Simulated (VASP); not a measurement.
Wanted: the native input for a VASP 6.6.1 run.

```
Task                   : single point
Functional             : PBE
Potentials or basis    : VASP PAW PBE potentials, release 64 (Hf_pv, Cl)
Cutoff                 : 500 eV
k mesh                 : 3 × 3 × 3
Occupations            : gaussian, width 0.2 eV
Spin                   : no spin polarisation
Dipole correction      : no
Further INCAR settings : ALGO = Normal; EDIFF = 1e-06; NBANDS = 41
```

The structure of Hf5Cl2 lies in POSCAR:

```
Hf5Cl2
1.0
    6.8140813430      0.0000000000      0.0000000000
    0.0000000000      6.8140813430      0.0000000000
    0.0000000000      0.0000000000      4.5968492475
Hf Cl
5 2
Direct
    0.2559656942      0.2559656942      0.5000000000
    0.7440343058      0.7440343058      0.5000000000
    0.2559656942      0.7440343058      0.5000000000
    0.7440343058      0.2559656942      0.5000000000
    0.5000000000      0.5000000000      0.0000000000
    0.5000000000      0.5000000000      0.5000000000
    0.0000000000      0.0000000000      0.5000000000
```

The cell was generated, and may not be a known phase.

One way to write it, as run:

INCAR

```
SYSTEM = Hf5Cl2
  PREC = Accurate
  ENCUT = 500
  EDIFF = 1E-6
  ISMEAR = 0
  SIGMA = 0.2
  LREAL = .FALSE.
  LASPH = .TRUE.
  NELM = 120
  ALGO = Normal
  ISIF = 2
  LWAVE = .FALSE.
  LCHARG = .FALSE.
  GGA = PE
  NBANDS = 41
  GGA_COMPAT = .FALSE.
```

KPOINTS

```
regular mesh
0
G
  3 3 3
  0 0 0
```

Potentials or basis: VASP PAW PBE potentials, release 64 (Hf_pv, Cl).

Launch:

```console
$ cat potpaw_PBE.64/Hf_pv/POTCAR potpaw_PBE.64/Cl/POTCAR > POTCAR
$ mpirun -np 1 vasp_std > vasp.out
```

Results of the run:

```yaml
Pressure: -0.3 GPa
Largest_force: 0.008 eV/Å
Band_gap_on_the_k_mesh: zero (bands 32 and 33 overlap by 0.09 eV)
```

Caveat: the k points lie up to 0.46 Å⁻¹ apart; spin-orbit coupling is left out, which moves the levels of the heavy elements.

Wall time 99 s on 1 thread of AMD EPYC (Zen 3), with other jobs on the host, peak memory 0.26 GiB.
